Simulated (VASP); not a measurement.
GaTc:

```
CELL_PARAMETERS angstrom
2.85887 0.00000 0.00000
-1.42944 2.47585 0.00000
0.00000 0.00000 4.07629
ATOMIC_POSITIONS crystal
Ga 0.66667 0.33333 0.50000
Tc 0.33333 0.66667 0.00000
```

Base run:

| Item | Value |
| --- | --- |
| Program | VASP 6.6.1 |
| Functional | r2SCAN |
| Potentials or basis | VASP PAW PBE potentials, release 64 (Ga_d, Tc_pv) |
| Cutoff | 550 eV |
| k mesh | 9 × 9 × 6 |
| Occupations | fermi-dirac, width 0.1 eV |
| Spin | no spin polarisation |

Its results: pressure 0.1 GPa.

Task: The run is repeated on the same cell with these changes: k mesh from 9 × 9 × 6 to 4 × 4 × 3. What comes out?

Result: Pressure 1.6 GPa.

Caveats: some runs use coarse meshes; the PAW data sets were made with another functional, which shifts forces and pressure a little.

Run times: of two timed runs behind this (r2SCAN single point; inputs of 2 atoms), the shorter took 32 s of wall time and the longer 92 s, on one MPI rank of Intel Xeon (Emerald Rapids) or Intel Xeon 8481C. The hosts were shared with other jobs.
